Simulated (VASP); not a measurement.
## Ti3H2: relaxation of cell and atoms with PBE

Ti3H2:

```
Ti H
1.0
     4.12535    0.00000    0.00000
     0.00000    4.12535    0.00000
     0.00000    0.00000    4.12535
Ti H
3 2
Cartesian
  2.0627 0.0000 0.0000
  0.0000 2.0627 0.0000
  0.0000 0.0000 2.0627
  0.0000 0.0000 0.0000
  2.0627 2.0627 2.0627
```

The cell was generated, and may not be a known phase.

| Quantity | Value |
| --- | --- |
| Program | VASP 6.6.1 |
| Task | relaxation of cell and atoms |
| Functional | PBE |
| Potentials or basis | VASP PAW PBE potentials, release 64 (Ti_sv, H) |
| Cutoff | 500 eV |
| k mesh | 4 × 4 × 4 |
| Occupations | gaussian, width 0.2 eV |
| Spin | no spin polarisation |
| Dipole correction | no |
| Further INCAR settings | ALGO = Normal; EDIFF = 1e-07; IBRION = 2; EDIFFG = -0.08; NSW = 36; ISIF = 3 |

```
Relaxed volume                        : 12.18 Å³/atom
Relaxed cell                          : a = 3.934 Å, b = 3.934 Å, c = 3.934 Å, α = 90.00°, β = 90.00°, γ = 90.00°
Space group after relaxing (to 0.1 Å) : Pm-3m (No. 221)
Energy gained by relaxing             : 74.5 meV/atom
Ionic steps                           : 2
Pressure after relaxing               : -0.6 GPa
Band gap on the k mesh                : zero (bands 19 and 20 overlap by 0.87 eV)
```

The path:
```
step  energy change (eV)  largest force (eV/Å)  pressure (GPa)  volume (Å³)
   1              0.0000                0.0000          -10.97        70.21
   2             -0.3725                0.0000           -0.63        60.89
```

Final structure:
```xyz
5
Lattice="3.9341 0.0000 0.0000 0.0000 3.9341 0.0000 0.0000 0.0000 3.9341" Properties=species:S:1:pos:R:3 pbc="T T T"
Ti    1.9670    0.0000    0.0000
Ti    0.0000    1.9670    0.0000
Ti    0.0000    0.0000    1.9670
H     0.0000    0.0000    0.0000
H     1.9670    1.9670    1.9670
```

Levels at points of the mesh, in eV from the Fermi level:
```csv
k point,band 17,band 18,band 19,band 20,band 21,band 22
"(0.00, 0.00, 0.00)",-1.46,-1.43,-1.43,2.08,2.08,2.08
"(0.50, 0.00, 0.00)",-0.50,-0.50,-0.01,0.23,0.23,0.92
"(0.50, 0.50, 0.00)",-0.81,-0.35,-0.30,-0.30,0.58,0.58
"(0.50, 0.50, 0.50)",-2.46,0.57,0.57,0.57,1.31,1.31
```

Wall time 69 s on 1 thread of Intel(R) Xeon(R) Processor (Emerald Rapids), with other jobs on the host, peak memory 0.17 GiB.

Caveat: the k points lie up to 0.40 Å⁻¹ apart in the final cell, too coarse for converged energies and pressures of a metal.
